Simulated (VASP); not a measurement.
Wanted: the native input for a VASP 6.6.1 run.

```
Task                   : relaxation of cell and atoms
Functional             : r2SCAN
Potentials or basis    : VASP PAW PBE potentials, release 64 (Cl)
Cutoff                 : 600 eV
k mesh                 : 22 × 22 × 22
Occupations            : gaussian, width 0.1 eV
Spin                   : no spin polarisation
Dipole correction      : no
Further INCAR settings : ALGO = Normal; EDIFF = 1e-07; IBRION = 2; EDIFFG = -0.01; NSW = 100; ISIF = 3
```

The system is Cl.

```
Cl
1.0
    -1.72611    1.72611    1.72611
     1.72611   -1.72611    1.72611
     1.72611    1.72611   -1.72611
Cl
1
Direct
  0.00000 0.00000 0.00000
```

The input as run:

POSCAR

```
Cl
1.0
   -1.7261087985      1.7261087985      1.7261087985
    1.7261087985     -1.7261087985      1.7261087985
    1.7261087985      1.7261087985     -1.7261087985
Cl
1
Direct
    0.0000000000      0.0000000000      0.0000000000
```

INCAR.step1

```
SYSTEM = Cl
ALGO     = Normal         ! electronic algorithm
EDIFF    = 1E-4           ! SCF threshold, eV
ENCUT    = 600            ! plane-wave cutoff, eV
GGA      = PE             ! functional
ISMEAR   = 0              ! smearing method
LASPH    = .TRUE.         ! aspherical terms in the spheres
LCHARG   = .FALSE.        ! write CHGCAR
LREAL    = .FALSE.        ! projectors in reciprocal space
LWAVE    = .TRUE.         ! write WAVECAR
NELM     = 60             ! most SCF steps
PREC     = Accurate       ! precision mode
SIGMA    = 0.1            ! smearing width, eV
```

INCAR.step2

```
SYSTEM = Cl
ALGO     = Normal         ! electronic algorithm
EDIFF    = 1E-7           ! SCF threshold, eV
EDIFFG   = -0.01          ! ionic threshold
ENCUT    = 600            ! plane-wave cutoff, eV
IBRION   = 2              ! ionic algorithm
ISIF     = 3              ! what is computed and relaxed
ISMEAR   = 0              ! smearing method
ISTART   = 1            
LASPH    = .TRUE.         ! aspherical terms in the spheres
LCHARG   = .FALSE.        ! write CHGCAR
LMIXTAU  = .TRUE.       
LREAL    = .FALSE.        ! projectors in reciprocal space
LWAVE    = .FALSE.        ! write WAVECAR
METAGGA  = R2SCAN         ! meta-GGA
NELM     = 60             ! most SCF steps
NSW      = 100            ! ionic steps
PREC     = Accurate       ! precision mode
SIGMA    = 0.1            ! smearing width, eV
```

KPOINTS

```
k-points
0
G
  22 22 22
  0 0 0
```

Potentials or basis: VASP PAW PBE potentials, release 64 (Cl).

Command:

```console
$ cat potpaw_PBE.64/Cl/POTCAR > POTCAR
$ cp INCAR.step1 INCAR
$ mpirun -np 1 vasp_std > vasp.out
$ cp INCAR.step2 INCAR
$ mpirun -np 1 vasp_std > vasp.out
```

It gave:

```yaml
Relaxed_volume: 20.78 Å³/atom
Relaxed_cell: a = 3.000 Å, b = 3.000 Å, c = 3.000 Å, α = 109.47°, β = 109.47°, γ = 109.47°
Space_group_after_relaxing_to_0.1_Å: Im-3m (No. 229)
Energy_gained_by_relaxing: 0.1 meV/atom
Ionic_steps: 3
Pressure_after_relaxing: -0.1 GPa
Band_gap_on_the_k_mesh: zero (an odd number of electrons rules out a gap without spin polarisation)
```

Caveat: the PAW data sets were made with another functional, which shifts forces and pressure a little; an odd number of electrons without spin polarisation forces a metal; a magnetic or distorted state may lie lower.

It took 2.1 min on 1 thread of Intel Xeon 8481C (shared host), peak memory 0.18 GiB.
